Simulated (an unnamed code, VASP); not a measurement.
# Sc2I in VASP and in the unnamed code

INCAR

```
SYSTEM = Sc2I
PREC = Accurate ; ENCUT = 600
EDIFF = 1E-6 ; ISMEAR = 0
SIGMA = 0.1 ; LREAL = .FALSE.
LASPH = .TRUE. ; NELM = 80
ALGO = Normal ; ISIF = 3
LWAVE = .FALSE. ; LCHARG = .FALSE.
GGA = PE ; IBRION = 2
NSW = 100 ; EDIFFG = -0.01
```

KPOINTS

```
Automatic mesh
0
G
  8 8 8
  0 0 0
```

Contents of POSCAR:

```
Sc2I
1.0
    0.0000000000      4.3413715931      4.3413715931
    4.3413715931      0.0000000000      4.3413715931
    4.3413715931      4.3413715931      0.0000000000
Sc I
4 2
Direct
    0.6250000000      0.6250000000      0.6250000000
    0.1250000000      0.6250000000      0.6250000000
    0.6250000000      0.6250000000      0.1250000000
    0.6250000000      0.1250000000      0.6250000000
    0.0000000000      0.0000000000      0.0000000000
    0.2500000000      0.2500000000      0.2500000000
```

Input for the unnamed code:

```yaml
crystal:
  lattice:
    - [0.0, 4.3413715931, 4.3413715931]
    - [4.3413715931, 0.0, 4.3413715931]
    - [4.3413715931, 4.3413715931, 0.0]
  atoms:
    - { symbol: Sc, position: [0.625, 0.625, 0.625] }
    - { symbol: Sc, position: [0.125, 0.625, 0.625] }
    - { symbol: Sc, position: [0.625, 0.625, 0.125] }
    - { symbol: Sc, position: [0.625, 0.125, 0.625] }
    - { symbol: I, position: [0.0, 0.0, 0.0] }
    - { symbol: I, position: [0.25, 0.25, 0.25] }
basis:
  ecutwfc: 420
kpoints:
  mp_grid: { grid: [8, 8, 8] }
hamiltonian:
  xc: pbe
scf:
  occupations: { method: gaussian, width: 0.1 }
output:
  forces: true
  stress: true
  eigenvalues: true
  write_density: true
  write_potential: true
  elf: true
  volumetric_format: npy
relax:
  adjacent_minimum: "off"
  f_tol: 0.01
  max_steps: 80
  cell: { stress_tol: 0.05 }
```

Alike in both runs: task relaxation of cell and atoms; functional PBE; k mesh 8 × 8 × 8; occupations gaussian, width 0.1 eV; no spin polarisation.

|  | VASP | unnamed code |
| --- | --- | --- |
| version | VASP 6.6.1 | unnamed code |
| potentials or method | VASP PAW PBE potentials, release 64 (Sc_sv, I) | scalar-relativistic, plane waves, PAW |
| plane-wave cutoff (eV) | 600 | 420 |
| valence electrons in the cell | 58 | 78 |

|  | VASP | unnamed code | unnamed code less VASP |
| --- | --- | --- | --- |
| gap on the k mesh at the Fermi level, each at its own relaxed structure (eV) | none | none | - |
| relaxed volume (Å³/atom) | 28.72 | 28.68 | -0.038 |
| relaxed length of the cell vector where the two differ most in proportion (Å) | 6.246 | 6.243 | -0.0028 |

A gap of «none» marks a metal or a gap that the smearing closes. VASP's potentials hold 58 valence electrons a cell and the unnamed code's 78, so a difference there can come from the potentials and not from the codes.

Neither program's run includes spin-orbit coupling.

Time and hardware:

- unnamed code: 32 s of wall time on 1 thread of an Intel Xeon 6975P-C (Granite Rapids), started by `dft run input.yaml --threads 1 --pin off --max-ram 2560MiB --backend cpu --events-out ev --progress --plain --runs-dir out`.

Each time is that of a single run on a shared host, so it is rough. The unnamed code's time covers its whole relaxation, of 4 steps. The unnamed code was a development build. These times show the scale of the cost.
